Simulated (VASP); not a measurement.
# InAs (F-43m) in VASP: single point with PBEsol

Aim: the single point of InAs with PBEsol.

Everything below comes from runs of VASP 6.6.1. Logs are shortened: lines on timing, memory, paths and dates and some standing lists are left out, and cuts for length are marked.

## 1. The cell of the first run

Symmetry: F-43m, No. 216, cubic system. The conventional cell has a = 6.087 Å, b = 6.087 Å, c = 6.087 Å, α = 90.00°, β = 90.00°, γ = 90.00°. In (site symmetry -43m) has 4 As at 2.64 Å within 3.5 Å. As (site symmetry -43m) has 4 In at 2.64 Å within 3.5 Å.

## 2. Single point, PBEsol

Input file INCAR:

```
SYSTEM = InAs
PREC = Accurate
ENCUT = 500
EDIFF = 1E-6
ISMEAR = 0
SIGMA = 0.1
LREAL = .False.
LASPH = .True.
NELM = 120
ALGO = Normal
ISIF = 2
LWAVE = .False.
LCHARG = .False.
GGA = PS
NBANDS = 16
GGA_COMPAT = .False.
```

Input file KPOINTS:

```
regular mesh
0
Gamma
  12 12 12
  0 0 0
```

Input file POSCAR:

```
InAs
1.0
    0.0000000000      3.0437484045      3.0437484045
    3.0437484045      0.0000000000      3.0437484045
    3.0437484045      3.0437484045      0.0000000000
In As
1 1
Direct
    0.0000000000      0.0000000000      0.0000000000
    0.2500000000      0.2500000000      0.2500000000
```

Potentials or basis: VASP PAW PBE potentials, release 64 (In_d, As).

Run with:

```bash
> cat potpaw_PBE.64/In_d/POTCAR potpaw_PBE.64/As/POTCAR > POTCAR
> mpirun -np 1 vasp_std > vasp.out
```

OUTCAR:

```text
SYSTEM = InAs
   PREC = Accurate
   ENCUT = 500
   EDIFF = 1E-6
   ISMEAR = 0
   LREAL = .False.
   LASPH = .True.
   NELM = 120
   ISIF = 2
   GGA = PS

 ion  position               nearest neighbor table
   1  0.000  0.000  0.000-   2 2.64   2 2.64   2 2.64   2 2.64
   2  0.250  0.250  0.250-   1 2.64   1 2.64   1 2.64   1 2.64

  LATTYP: Found a face centered cubic cell.
 ALAT       =     6.0874968090

  Lattice vectors:

 A1 = (   0.0000000000,   3.0437484045,   3.0437484045)
 A2 = (   3.0437484045,   0.0000000000,   3.0437484045)
 A3 = (   3.0437484045,   3.0437484045,   0.0000000000)

Analysis of symmetry for initial positions (statically):
=====================================================================
 Subroutine PRICEL returns:
 Original cell was already a primitive cell.

 Routine SETGRP: Setting up the symmetry group for a
 face centered cubic supercell.

 Subroutine GETGRP returns: Found 24 space group operations
 (whereof 24 operations were pure point group operations)
 out of a pool of 48 trial point group operations.

The static configuration has the point symmetry T_d .

Analysis of symmetry for dynamics (positions and initial velocities):
=====================================================================
 Subroutine PRICEL returns:
 Original cell was already a primitive cell.

 Routine SETGRP: Setting up the symmetry group for a
 face centered cubic supercell.

 Subroutine GETGRP returns: Found 24 space group operations
 (whereof 24 operations were pure point group operations)
 out of a pool of 48 trial point group operations.

The dynamic configuration has the point symmetry T_d .

 Subroutine INISYM returns: Found 24 space group operations
 (whereof 24 operations are pure point group operations),
 and found     1 'primitive' translations

----------------------------------------------------------------------------------------

                                     Primitive cell

  volume of cell :      56.3970

  direct lattice vectors                    reciprocal lattice vectors
     0.000000000  3.043748405  3.043748405    -0.164271133  0.164271133  0.164271133
     3.043748405  0.000000000  3.043748405     0.164271133 -0.164271133  0.164271133
     3.043748405  3.043748405  0.000000000     0.164271133  0.164271133 -0.164271133

  length of vectors
     4.304510274  4.304510274  4.304510274     0.284525949  0.284525949  0.284525949

  position of ions in fractional coordinates (direct lattice)
     0.000000000  0.000000000  0.000000000
     0.250000000  0.250000000  0.250000000

  ion indices of the primitive-cell ions
   primitive index   ion index
                 1           1
                 2           2

----------------------------------------------------------------------------------------

 KPOINTS: regular mesh

Automatic generation of k-mesh.
 Grid dimensions read from file:
 generate k-points for:   12   12   12

 Generating k-lattice:

  Cartesian coordinates                     Fractional coordinates (reciprocal lattice)
    -0.013689261  0.013689261  0.013689261     0.083333333  0.000000000  0.000000000
     0.013689261 -0.013689261  0.013689261     0.000000000  0.083333333  0.000000000
     0.013689261  0.013689261 -0.013689261     0.000000000  0.000000000  0.083333333

  Length of vectors
     0.023710496  0.023710496  0.023710496

  Shift w.r.t. Gamma in fractional coordinates (k-lattice)
     0.000000000  0.000000000  0.000000000

 Subroutine IBZKPT returns following result:
 ===========================================

 Found     72 irreducible k-points:

 Following reciprocal coordinates:
            Coordinates               Weight
  0.000000  0.000000  0.000000      1.000000
  0.083333  0.000000  0.000000      8.000000
  0.166667  0.000000  0.000000      8.000000
  0.250000  0.000000  0.000000      8.000000
  0.333333  0.000000  0.000000      8.000000
  0.416667  0.000000  0.000000      8.000000
[... 16 lines left out ...]
  0.500000  0.166667  0.000000     24.000000
 -0.416667  0.166667  0.000000     24.000000
 [... further k-points ...]
   k-points           NKPTS =     72   k-points in BZ     NKDIM =     72   number of bands    NBANDS=     16
   number of dos      NEDOS =    301   number of ions     NIONS =      2
   total plane-waves  NPLWV =  32768
   dimension x,y,z NGX =    32 NGY =   32 NGZ =   32
   dimension x,y,z NGXF=    64 NGYF=   64 NGZF=   64
   ions per type =               1   1
   NGX,Y,Z   is equivalent  to a cutoff of  12.36, 12.36, 12.36 a.u.
   NGXF,Y,Z  is equivalent  to a cutoff of  24.72, 24.72, 24.72 a.u.
 SYSTEM =  InAs
   PREC   = accura    normal or accurate (medium, high low for compatibility)
   ISTART =      0    job   : 0-new  1-cont  2-samecut
   ICHARG =      2    charge: 1-file 2-atom 10-const
   ISPIN  =      1    spin polarized calculation?
   LNONCOLLINEAR =      F non collinear calculations
   LSORBIT =      F    spin-orbit coupling
   LASPH  =      T    aspherical Exc in radial PAW
   ENCUT  =  500.0 eV  36.75 Ry    6.06 a.u.   7.85  7.85  7.85*2*pi/ulx,y,z
   NELM   =    120;   NELMIN=  2; NELMDL= -5     # of ELM steps
   EDIFF  = 0.1E-05   stopping-criterion for ELM
   LREAL  =      F    real-space projection
   EDIFFG = 0.1E-04   stopping-criterion for IOM
   NSW    =      0    number of steps for IOM
   IBRION =     -1    ionic relax: 0-MD 1-quasi-New 2-CG
   NFREE  =      0    steps in history (QN), initial steepest desc. (CG)
   ISIF   =      2    stress and relaxation
   ISYM   =      2    0-nonsym 1-usesym 2-fastsym
   POTIM  = 0.5000    time-step for ionic-motion
   TEBEG  =    0.0;   TEEND  =   0.0 temperature during run
   PSTRESS=    0.0 pullay stress
   NELECT =      18.0000    total number of electrons
   NUPDOWN=      -1.0000    fix difference up-down
   EMIN   =  10.00;   EMAX   =-10.00  energy-range for DOS
   EFERMI =   0.00;   METHOD = LEGACY
   ISMEAR =     0;   SIGMA  =   0.10  broadening in eV -4-tet -1-fermi 0-gaus
   EFERMI_NEDOS =   21; number of points for ismear=-14 and -15
   IALGO  =     38    algorithm
   IMIX   =      4    mixing-type and parameters
     AMIX     =   0.40;   BMIX     =  1.00
     AMIX_MAG =   1.60;   BMIX_MAG =  1.00
  volume/ion in A,a.u.               =      28.20       190.29
  Fermi-wavevector in a.u.,A,eV,Ry     =   1.118786  2.114198 17.030161  1.251681
  Thomas-Fermi vector in A             =   2.255420
   LORBIT       =      0    0 simple, 1 ext, 2 COOP (PROOUT), +10 PAW based schemes
   GGA     = PS    functional components
   LHFCALC =     F    Hartree Fock is set to
   AEXX    =    0.0000 exact exchange contribution
   IVDW    =     0    specifies the selected vdW correction
   LEPSILON=     F    determine dielectric tensor
   LRPA    =     F    only Hartree local field effects (RPA)
 non-spin polarized calculation
 Gauss-broadening in eV      SIGMA  =   0.10
  energy-cutoff  :      500.00
  volume of cell :       56.40
 maximum number of plane-waves:      1459
   NGX = 15   NGY = 15   NGZ = 15

 number of electron      17.9999992 magnetization

 Free energy of the ion-electron system (eV)
  ---------------------------------------------------
  ext. energy  EPLUGINS =         0.00000000
  ---------------------------------------------------
  free energy    TOTEN  =        -8.49065489 eV

  energy without entropy =       -8.49050194  energy(sigma->0) =       -8.49057841

 E-fermi :   4.2324     XC(G=0):  -9.1974

 val. band max:        4.1719421441   @ k =   0.0000   0.0000   0.0000
 cond. band min:       4.8863389936   @ k =   0.0833   0.0000   0.0000
 fundamental gap:      0.7143968494
 Fermi energy:         4.2323916357

 k-point     1 :       0.0000    0.0000    0.0000
  band No.  band energies     occupation
      1     -10.1195      2.00000
      2     -10.1195      2.00000
      3     -10.1195      2.00000
      4      -9.9997      2.00000
      5      -9.9997      2.00000
      6      -7.5901      2.00000
[... 8 lines left out ...]
     15      13.7860      0.00000
     16      13.7860      0.00000

 k-point     2 :       0.0833    0.0000    0.0000
  band No.  band energies     occupation
      1     -10.1283      2.00000
      2     -10.1169      2.00000
      3     -10.1169      2.00000
      4      -9.9997      2.00000
      5      -9.9997      2.00000
      6      -7.5195      2.00000
[... 8 lines left out ...]
     15      13.1904      0.00000
     16      13.1904      0.00000

 k-point     3 :       0.1667    0.0000    0.0000
  band No.  band energies     occupation
      1     -10.1516      2.00000
      2     -10.1102      2.00000
      3     -10.1102      2.00000
      4      -9.9996      2.00000
      5      -9.9996      2.00000
      6      -7.3154      2.00000
[... 8 lines left out ...]
     15      12.6844      0.00000
     16      12.6844      0.00000

 k-point     4 :       0.2500    0.0000    0.0000
  band No.  band energies     occupation
      1     -10.1818      2.00000
      2     -10.1019      2.00000
      3     -10.1019      2.00000
      4      -9.9985      2.00000
      5      -9.9985      2.00000
      6      -7.0032      2.00000
[... 8 lines left out ...]
     15      12.6447      0.00000
     16      12.6447      0.00000
[... 324 lines left out ...]
 k-point    22 :       0.4167    0.1667    0.0000
  band No.  band energies     occupation
      1     -10.2361      2.00000
      2     -10.0841      2.00000
      3     -10.0783      2.00000
      4     -10.0084      2.00000
      5      -9.9886      2.00000
      6      -6.3240      2.00000
[... 8 lines left out ...]
     15      14.1114      0.00000
     16      14.8405      0.00000

 k-point    23 :       0.5000    0.1667    0.0000
  band No.  band energies     occupation
      1     -10.2463      2.00000
      2     -10.0831      2.00000
      3     -10.0766      2.00000
      4     -10.0037      2.00000
      5      -9.9899      2.00000
      6      -6.0623      2.00000
[... 8 lines left out ...]
     15      14.3966      0.00000
     16      14.9086      0.00000

 k-point    24 :      -0.4167    0.1667    0.0000
  band No.  band energies     occupation
      1     -10.2461      2.00000
      2     -10.0835      2.00000
      3     -10.0780      2.00000
      4      -9.9990      2.00000
      5      -9.9938      2.00000
      6      -6.0214      2.00000
[... 8 lines left out ...]
     15      13.7508      0.00000
     16      14.1274      0.00000

 [... further k-points ...]

------------------------ aborting loop because EDIFF is reached ----------------------------------------

  FORCE on cell =-STRESS in cart. coord.  units (eV):
  Direction    XX          YY          ZZ          XY          YZ          ZX
  --------------------------------------------------------------------------------------
  -------------------------------------------------------------------------------------
  Total        0.0261207      0.0261207      0.0261207      0.0000000     -0.0000000     -0.0000000
  in kB        0.7420611      0.7420611      0.7420611      0.0000000     -0.0000000     -0.0000000
  external PRESSURE =       0.7420611 kB  Pullay stress =       0.0000000 kB

 VOLUME and BASIS-vectors are now :
 -----------------------------------------------------------------------------
  energy-cutoff  :      500.00
  volume of cell :       56.40
      direct lattice vectors                 reciprocal lattice vectors
     0.000000000  3.043748405  3.043748405    -0.164271133  0.164271133  0.164271133
     3.043748405  0.000000000  3.043748405     0.164271133 -0.164271133  0.164271133
     3.043748405  3.043748405  0.000000000     0.164271133  0.164271133 -0.164271133

 POSITION                                       TOTAL-FORCE (eV/Angst)
 -----------------------------------------------------------------------------------
      0.00000      0.00000      0.00000        -0.000000     -0.000000     -0.000000
      1.52187      1.52187      1.52187         0.000000      0.000000      0.000000
 -----------------------------------------------------------------------------------
    total drift:                               -0.000000     -0.000000     -0.000000

  FREE ENERGIE OF THE ION-ELECTRON SYSTEM (eV)
  ---------------------------------------------------
  free  energy   TOTEN  =        -8.4906548895 eV

  energy  without entropy=       -8.4905019364  energy(sigma->0) =       -8.49057841
```

It took 22 s on 1 thread of Intel Xeon 8481C, shared host; peak memory 0.22 GiB.

What came out:

```
Free energy            : -8.4907 eV
Pressure               : 0.1 GPa
Band gap on the k mesh : zero (filled and empty bands touch)
```

Caveat: semilocal functionals underestimate gaps, and a narrow one can read as zero; the PAW data sets were made with another functional, which shifts forces and pressure a little; spin-orbit coupling is left out, which moves the levels of the heavy elements.

The gap in the log of VASP goes by the Fermi energy; the results here count the filled bands.